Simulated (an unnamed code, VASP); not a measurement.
## One calculation of HfN, two programs

The input INCAR:

```
PREC = Accurate
ENCUT = 520
EDIFF = 1E-6
ISMEAR = 1
SIGMA = 0.1
LREAL = False
LASPH = True
NELM = 100
ALGO = Normal
ISIF = 2
LWAVE = False
LCHARG = False
GGA = CA
NBANDS = 23
```

File KPOINTS:

```
regular mesh
0
Gamma
  8 8 4
```

File POSCAR:

```
HfN
1.0
    3.2153464314      0.0000000000      0.0000000000
   -1.6076680858      2.7845658710      0.0000000000
    0.0000000000      0.0000000000      5.5575278452
Hf N
2 2
Direct
    0.6666666667      0.3333333333      0.7500000000
    0.3333333333      0.6666666667      0.2500000000
    0.0000000000      0.0000000000      0.0000000000
    0.0000000000      0.0000000000      0.5000000000
```

Input for the unnamed code:

```yaml
crystal:
  lattice:
    - [3.2153464314297406, 0.0, 0.0]
    - [-1.6076680857870302, 2.7845658709910532, 0.0]
    - [0.0, 0.0, 5.557527845207958]
  atoms:
    - { symbol: Hf, position: [0.6666666666666666, 0.3333333333333333, 0.75] }
    - { symbol: Hf, position: [0.3333333333333333, 0.6666666666666666, 0.25] }
    - { symbol: "N", position: [0.0, 0.0, 0.0] }
    - { symbol: "N", position: [0.0, 0.0, 0.5] }
basis:
  ecutwfc: 557.833418042754
kpoints:
  mp_grid:
    grid: [8, 8, 4]
hamiltonian:
  xc: lda
  pseudopotentials:
    kind: paw
scf:
  convergence:
    dr2_threshold: 1.0e-09
  occupations:
    method: cold
    width: 0.1
output:
  stress: true
```

Alike in both runs: task single point; functional LDA; k mesh 8 × 8 × 4; no spin polarisation.

|  | VASP | unnamed code |
| --- | --- | --- |
| version | VASP 6.6.1 | unnamed code |
| potentials or method | VASP PAW LDA potentials, release 64 (Hf_pv, N), cutoff 520 eV | plane waves, PAW |
| occupations | methfessel-paxton of order 1, width 0.1 eV | cold, width 0.1 eV |
| valence electrons in the cell | 30 | 62 |

```csv
,VASP,unnamed code,unnamed code less VASP
pressure (GPa),-26.6,-25.4,+1.12
"traceless stress, the component that is largest in VASP (GPa)",-0.19,-0.16,+0.034
```

LDA's correlation is that of Perdew and Zunger in VASP and of Perdew and Wang (1992) in the unnamed code. VASP's potentials hold 30 valence electrons a cell and the unnamed code's 62, so a difference there can come from the potentials and not from the codes. The unnamed code's warnings: stress scf threshold loose, structure snapped to symmetry.

Neither program's run includes spin-orbit coupling.
